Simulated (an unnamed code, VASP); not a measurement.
TaHg2P3: VASP beside the unnamed code

```xyz
6
Lattice="4.9475 0.0000 0.0000 -2.4737 4.2847 0.0000 0.0000 0.0000 5.8082" Properties=species:S:1:pos:R:3 pbc="T T T"
Ta    0.0000    0.0000    0.0000
Hg    0.0000    2.8564    0.0000
Hg    2.4737    1.4282    0.0000
P     2.4737    0.0000    2.9041
P     1.2369    2.1423    2.9041
P    -1.2369    2.1423    2.9041
```

Change from the starting cell: species swapped into the TmB2Ru3 type (P6/mmm, No. 191).

Alike in both runs: functional PBE; k mesh 6 × 6 × 10; occupations gaussian, width 0.1 eV; no spin polarisation.

The unnamed code relaxed the structure, and its values are those at the end. VASP's run is a single point on that final structure, the one shown.

|  | VASP | unnamed code |
| --- | --- | --- |
| version | VASP 6.6.1 | unnamed code |
| potentials or method | VASP PAW PBE potentials, release 64 (Ta_pv, Hg, P) | scalar-relativistic, plane waves, PAW |
| plane-wave cutoff (eV) | 520 | 420 |
| valence electrons in the cell | 50 | 68 |

```tsv
	VASP	unnamed code	unnamed code less VASP
gap on the k mesh at the Fermi level (eV)	none	none	-
pressure (GPa)	0.3	0.0	-0.30
```

A gap of «none» marks a metal or a gap that the smearing closes. With one functional, cell and mesh, what is left measures potentials, basis and numerics. VASP's potentials hold 50 valence electrons a cell and the unnamed code's 68, so a difference there can come from the potentials and not from the codes.

Spin-orbit coupling is off throughout.

Time and hardware:

|  | VASP | unnamed code |
| --- | --- | --- |
| wall time | not given | 266 s |
| run on | 1 core | 1 thread |
| processor | AMD EPYC 9R45 (Zen 5) | Arm Neoverse V2 |
| launch command | `mpirun -np 1 vasp_std > vasp.out` | `dft run input.yaml --threads 1 --pin off --max-ram 2048MiB --backend cpu --events-out ev --progress --plain --runs-dir out` |

Each run was timed once on a shared host, so it is rough. The unnamed code's time covers its whole relaxation, of 24 steps. The unnamed code was a development build.
